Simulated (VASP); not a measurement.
## ZnSe: single point with PBE

The system is ZnSe.

```
Zn Se
1.0
     0.00000    2.91500    2.91500
     2.91500    0.00000    2.91500
     2.91500    2.91500    0.00000
Zn Se
1 1
Direct
  0.00000 0.00000 0.00000
  0.25000 0.25000 0.25000
```

```
Program                : VASP 6.6.1
Task                   : single point
Functional             : PBE
Potentials or basis    : VASP PAW PBE potentials, release 64 (Zn, Se)
Cutoff                 : 500 eV
k mesh                 : 8 × 8 × 8
Occupations            : gaussian, width 0.02 eV
Spin                   : no spin polarisation
Dipole correction      : no
Further INCAR settings : ALGO = Normal; EDIFF = 1e-06; NBANDS = 16
```

```json
{
 "Pressure": "-2.4 GPa",
 "Band gap on the k mesh": "0.96 eV"
}
```

Levels at points of the mesh, in eV from the valence-band top:
```
           k point  band 5  band 6  band 7  band 8  band 9  band 10  band 11  band 12  band 13  band 14
(0.00, 0.00, 0.00)   -5.98   -5.98    0.00    0.00    0.00     0.96     5.82     5.82     5.82     9.60
(0.50, 0.00, 0.00)   -5.96   -5.85   -4.71   -0.75   -0.75     2.39     6.38     6.38     8.31    10.60
(0.50, 0.50, 0.00)   -5.94   -5.83   -4.39   -1.90   -1.90     3.17     3.44    10.15    10.67    10.67
```

Wall time 38 s on 1 thread of Intel(R) Xeon(R) Processor (Emerald Rapids), on a shared host, peak memory 0.17 GiB.
